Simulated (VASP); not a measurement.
# Si11N16 (a cell with a defect) (vacancy hop of Si in the basal plane) in VASP: notebook, part 3 of 3

VASP 6.6.1.

### Step 6. Single point, PBE

INCAR reads:

```
PREC = Accurate ; ENCUT = 520
EDIFF = 1E-6 ; ISMEAR = -1
SIGMA = 0.01 ; LREAL = F
LASPH = T ; NELM = 120
ALGO = Normal ; ISIF = 2
LWAVE = F ; LCHARG = F
GGA = PE ; NBANDS = 81
GGA_COMPAT = F
```

KPOINTS reads:

```
regular mesh
0
Gamma
  1 1 1
```

POSCAR reads:

```
Si11N16
1.0
    7.6639217100      0.0000000000      0.0000000000
   -3.8319608600      6.6371509000      0.0000000000
    0.0000000000      0.0000000000      5.8525451500
Si N
11 16
Direct
    0.2087750198      0.8157962779      0.3674994289
    0.4133362694      0.2270249724      0.1297010071
    0.8118081269      0.5953040784      0.1374875339
    0.1958301198      0.4116092946      0.3717199858
    0.5959719255      0.7757937220      0.3766450226
    0.7957185198      0.1785353411      0.1242107462
    0.1838122452      0.8049238416      0.8631521621
    0.6206885688      0.4714198980      0.6966193161
    0.2001631004      0.4146238411      0.8719198006
    0.5894319460      0.7842291186      0.8829531200
    0.7951789127      0.1776646362      0.6204152052
    0.3345326483      0.6780987909      0.3671566720
    0.6770354851      0.3256938154      0.1314436677
    0.9572887806      0.6468897671      0.3711805624
    0.2754432660      0.9645465496      0.1138364563
    0.6766492489      0.7210175077      0.1271846660
    0.3829342643      0.3508567208      0.3593052161
    0.0552437745      0.3226045380      0.1189176644
    0.7291264232      0.0366991807      0.3731373179
    0.3243082783      0.6773522356      0.8805271669
    0.6379433155      0.2772052388      0.5986472398
    0.9158316246      0.6283824284      0.8709209189
    0.2371826900      0.9350491037      0.6168709352
    0.6421352814      0.6991239268      0.6331156625
    0.4039088830      0.3609862177      0.8842094964
    0.0572353245      0.3264049639      0.6248290114
    0.7185672080      0.0430345798      0.8733460177
```

Potentials or basis: VASP PAW PBE potentials, release 64 (Si, N).

Launch:

```console
> cat potpaw_PBE.64/Si/POTCAR potpaw_PBE.64/N/POTCAR > POTCAR
> mpirun -np 1 vasp_gam > vasp.out
```

OUTCAR:

```text
PREC = Accurate
   ENCUT = 520
   EDIFF = 1E-6
   ISMEAR = -1
   LREAL = F
   LASPH = T
   NELM = 120
   ISIF = 2
   GGA = PE

 ion  position               nearest neighbor table
   1  0.209  0.816  0.367-  23 1.68  14 1.70  12 1.75  15 1.78   7 2.91   7 2.96   3 2.96   4 3.05
                             2 3.06   5 3.13
   2  0.413  0.227  0.130-  17 1.73  15 1.75  13 1.77  25 1.79   3 2.95   4 3.02   9 3.06   1 3.06
                             8 3.08   6 3.13
   3  0.812  0.595  0.137-  14 1.68  22 1.71  16 1.73  13 1.79   8 2.88   2 2.95   7 2.95   1 2.96
                             5 2.98  10 3.11   6 3.14
   4  0.196  0.412  0.372-  17 1.72  26 1.75  18 1.76  12 1.77   9 2.93   9 2.93   5 2.94   2 3.02
                             6 3.04  11 3.04   1 3.05
   5  0.596  0.776  0.377-  24 1.71  16 1.72  19 1.73  12 1.75  10 2.89   4 2.94  10 2.96   3 2.98
                            11 3.02   6 3.05   8 3.07   1 3.13
   6  0.796  0.179  0.124-  27 1.72  18 1.73  19 1.73  13 1.77  11 2.90  11 2.95  10 2.97   4 3.04
                             5 3.05   9 3.07   2 3.13   3 3.14
   7  0.184  0.805  0.863-  23 1.68  20 1.78  22 1.81  15 1.81   1 2.91   3 2.95   1 2.96   9 3.06

   8  0.621  0.471  0.697-  21 1.66  24 1.71  25 1.81  22 2.21  10 2.75   3 2.88   5 3.07   2 3.08

   9  0.200  0.415  0.872-  26 1.73  18 1.74  20 1.75  25 1.80  10 2.91   4 2.93   4 2.93   7 3.06
                             2 3.06   6 3.07  11 3.08
  10  0.589  0.784  0.883-  27 1.72  24 1.73  16 1.75  20 1.77   8 2.75   5 2.89   9 2.91   5 2.96
                             6 2.97  11 3.03   3 3.11
  11  0.795  0.178  0.620-  21 1.72  19 1.72  27 1.73  26 1.74   6 2.90   6 2.95   5 3.02  10 3.03
                             4 3.04   9 3.08
  12  0.335  0.678  0.367-   1 1.75   5 1.75   4 1.77
  13  0.677  0.326  0.131-   6 1.77   2 1.77   3 1.79
  14  0.957  0.647  0.371-   3 1.68   1 1.70
  15  0.275  0.965  0.114-   2 1.75   1 1.78   7 1.81
  16  0.677  0.721  0.127-   5 1.72   3 1.73  10 1.75
  17  0.383  0.351  0.359-   4 1.72   2 1.73
  18  0.055  0.323  0.119-   6 1.73   9 1.74   4 1.76
  19  0.729  0.037  0.373-  11 1.72   5 1.73   6 1.73
  20  0.324  0.677  0.881-   9 1.75  10 1.77   7 1.78
  21  0.638  0.277  0.599-   8 1.66  11 1.72
  22  0.916  0.628  0.871-   3 1.71   7 1.81   8 2.21
  23  0.237  0.935  0.617-   1 1.68   7 1.68
  24  0.642  0.699  0.633-   8 1.71   5 1.71  10 1.73
  25  0.404  0.361  0.884-   2 1.79   9 1.80   8 1.81
  26  0.057  0.326  0.625-   9 1.73  11 1.74   4 1.75
  27  0.719  0.043  0.873-  10 1.72   6 1.72  11 1.73

  LATTYP: Found a hexagonal cell.
 ALAT       =     7.6639217100
 C/A-ratio  =     0.7636488695

  Lattice vectors:

 A1 = (   7.6639217100,   0.0000000000,   0.0000000000)
 A2 = (  -3.8319608600,   6.6371509000,   0.0000000000)
 A3 = (   0.0000000000,   0.0000000000,   5.8525451500)

Analysis of symmetry for initial positions (statically):
=====================================================================
 Subroutine PRICEL returns:
 Original cell was already a primitive cell.

 Routine SETGRP: Setting up the symmetry group for a
 hexagonal supercell.

 Subroutine GETGRP returns: Found  1 space group operations
 (whereof  1 operations were pure point group operations)
 out of a pool of 24 trial point group operations.

The static configuration has the point symmetry C_1 .

Analysis of symmetry for dynamics (positions and initial velocities):
=====================================================================
 Subroutine PRICEL returns:
[... 116 lines left out ...]
  0.000000  0.000000  0.000000      1.000000
   k-points           NKPTS =      1   k-points in BZ     NKDIM =      1   number of bands    NBANDS=     81
   number of dos      NEDOS =    301   number of ions     NIONS =     27
   total plane-waves  NPLWV = 172800
   dimension x,y,z NGX =    60 NGY =   60 NGZ =   48
   dimension x,y,z NGXF=   120 NGYF=  120 NGZF=   96
   ions per type =              11  16
   NGX,Y,Z   is equivalent  to a cutoff of  13.02, 13.02, 13.63 a.u.
   NGXF,Y,Z  is equivalent  to a cutoff of  26.03, 26.03, 27.27 a.u.
 SYSTEM =  unknown system
   PREC   = accura    normal or accurate (medium, high low for compatibility)
   ISTART =      0    job   : 0-new  1-cont  2-samecut
   ICHARG =      2    charge: 1-file 2-atom 10-const
   ISPIN  =      1    spin polarized calculation?
   LNONCOLLINEAR =      F non collinear calculations
   LSORBIT =      F    spin-orbit coupling
   LASPH  =      T    aspherical Exc in radial PAW
   ENCUT  =  520.0 eV  38.22 Ry    6.18 a.u.  14.25 14.25 10.88*2*pi/ulx,y,z
   NELM   =    120;   NELMIN=  2; NELMDL= -5     # of ELM steps
   EDIFF  = 0.1E-05   stopping-criterion for ELM
   LREAL  =      F    real-space projection
   EDIFFG = 0.1E-04   stopping-criterion for IOM
   NSW    =      0    number of steps for IOM
   IBRION =     -1    ionic relax: 0-MD 1-quasi-New 2-CG
   NFREE  =      0    steps in history (QN), initial steepest desc. (CG)
   ISIF   =      2    stress and relaxation
   ISYM   =      2    0-nonsym 1-usesym 2-fastsym
   POTIM  = 0.5000    time-step for ionic-motion
   TEBEG  =    0.0;   TEEND  =   0.0 temperature during run
   PSTRESS=    0.0 pullay stress
   NELECT =     124.0000    total number of electrons
   NUPDOWN=      -1.0000    fix difference up-down
   EMIN   =  10.00;   EMAX   =-10.00  energy-range for DOS
   EFERMI =   0.00;   METHOD = LEGACY
   ISMEAR =    -1;   SIGMA  =   0.01  broadening in eV -4-tet -1-fermi 0-gaus
   EFERMI_NEDOS =   21; number of points for ismear=-14 and -15
   IALGO  =     38    algorithm
   IMIX   =      4    mixing-type and parameters
     AMIX     =   0.40;   BMIX     =  1.00
     AMIX_MAG =   1.60;   BMIX_MAG =  1.00
  volume/ion in A,a.u.               =      11.03        74.41
  Fermi-wavevector in a.u.,A,eV,Ry     =   1.222615  2.310406 20.337802  1.494786
  Thomas-Fermi vector in A             =   2.357755
   LORBIT       =      0    0 simple, 1 ext, 2 COOP (PROOUT), +10 PAW based schemes
   GGA     = PE    functional components
   LHFCALC =     F    Hartree Fock is set to
   AEXX    =    0.0000 exact exchange contribution
   IVDW    =     0    specifies the selected vdW correction
   LEPSILON=     F    determine dielectric tensor
   LRPA    =     F    only Hartree local field effects (RPA)
 non-spin polarized calculation
  energy-cutoff  :      520.00
  volume of cell :      297.70
 maximum number of plane-waves:      3992
 NGX is ok and might be reduce to    60
   NGX = 29   NGY = 29   NGZ = 21

 number of electron     123.9999998 magnetization

 Free energy of the ion-electron system (eV)
  ---------------------------------------------------
  ext. energy  EPLUGINS =         0.00000000
  ---------------------------------------------------
  free energy    TOTEN  =      -205.91841554 eV

  energy without entropy =     -205.91841522  energy(sigma->0) =     -205.91841538

 E-fermi :   5.6131     XC(G=0): -10.4769

 val. band max:        5.4680106884   @ k =   0.0000   0.0000   0.0000
 cond. band min:       5.7621324398   @ k =   0.0000   0.0000   0.0000
 fundamental gap:      0.2941217514
 Fermi energy:         5.6130877297

 k-point     1 :       0.0000    0.0000    0.0000
  band No.  band energies     occupation
      1     -12.3001      2.00000
      2     -10.7872      2.00000
      3     -10.7022      2.00000
      4     -10.4476      2.00000
      5     -10.2303      2.00000
      6      -9.8693      2.00000
[... 66 lines left out ...]
     73      11.7416      0.00000
     74      12.0462      0.00000
 [bands above 74 left out]

------------------------ aborting loop because EDIFF is reached ----------------------------------------

  FORCE on cell =-STRESS in cart. coord.  units (eV):
  Direction    XX          YY          ZZ          XY          YZ          ZX
  --------------------------------------------------------------------------------------
  -------------------------------------------------------------------------------------
  Total       -9.3285051     -2.5705603     18.1008419     -7.3336936      1.6527468     -2.7518001
  in kB      -50.2047848    -13.8344170     97.4163454    -39.4689724      8.8948657    -14.8098253
  external PRESSURE =      11.1257146 kB  Pullay stress =       0.0000000 kB

 VOLUME and BASIS-vectors are now :
 -----------------------------------------------------------------------------
  energy-cutoff  :      520.00
  volume of cell :      297.70
      direct lattice vectors                 reciprocal lattice vectors
     7.663921710  0.000000000  0.000000000     0.130481500  0.075333529  0.000000000
    -3.831960860  6.637150900  0.000000000     0.000000000  0.150667058  0.000000000
     0.000000000  0.000000000  5.852545150     0.000000000  0.000000000  0.170865833

 POSITION                                       TOTAL-FORCE (eV/Angst)
 -----------------------------------------------------------------------------------
     -1.52606      5.41456      2.15081         0.010426      0.002345     -0.002629
      2.29783      1.50680      0.75908         0.013133      0.004233     -0.005695
      3.94045      3.95112      0.80465        -0.018935     -0.011635     -0.000362
     -0.07644      2.73191      2.17551        -0.011540      0.001626      0.001667
      1.59467      5.14906      2.20433         0.006108      0.008094      0.010188
      5.41418      1.18497      0.72695        -0.003739     -0.001703     -0.001492
[... 19 lines left out ...]
     -0.81212      2.16640      3.65684        -0.004334      0.002598     -0.003732
      5.34214      0.28563      5.11130         0.002881      0.005582      0.000608
 -----------------------------------------------------------------------------------
    total drift:                                0.000198      0.000114     -0.000003

  FREE ENERGIE OF THE ION-ELECTRON SYSTEM (eV)
  ---------------------------------------------------
  free  energy   TOTEN  =      -205.9184155350 eV

  energy  without entropy=     -205.9184152182  energy(sigma->0) =     -205.91841538
```

It took 73 s on 1 thread of Intel Xeon Platinum 8259CL at 2.50GHz (Skylake/Cascade Lake), shared host; peak memory 0.39 GiB.

Results:

```yaml
Free_energy: -205.9184 eV
Pressure: 1.1 GPa
Largest_force: 0.022 eV/Å
Band_gap_on_the_k_mesh: 0.29 eV
```

Forces on the atoms (eV/Å):
```
Si   0.010  0.002 -0.003
Si   0.013  0.004 -0.006
Si  -0.019 -0.012  0.000
Si  -0.012  0.002  0.002
Si   0.006  0.008  0.010
Si  -0.004 -0.002 -0.001
Si   0.008  0.000  0.007
Si  -0.009  0.001 -0.002
Si   0.000 -0.004  0.002
Si   0.004  0.008 -0.004
Si  -0.003 -0.011  0.001
N   -0.007  0.005 -0.004
N   -0.002  0.001 -0.001
N    0.004  0.005 -0.012
N   -0.003 -0.010  0.008
N    0.006 -0.013  0.001
N   -0.002 -0.006 -0.004
N    0.001  0.006  0.004
N   -0.002  0.000 -0.002
N   -0.003  0.004  0.003
N    0.016  0.004  0.000
N    0.007  0.008  0.010
N    0.006 -0.003 -0.010
N   -0.014 -0.006 -0.008
N   -0.003 -0.001  0.010
N   -0.004  0.003 -0.004
N    0.003  0.006  0.001
```

Caveat: the k points lie up to 1.07 Å⁻¹ apart.
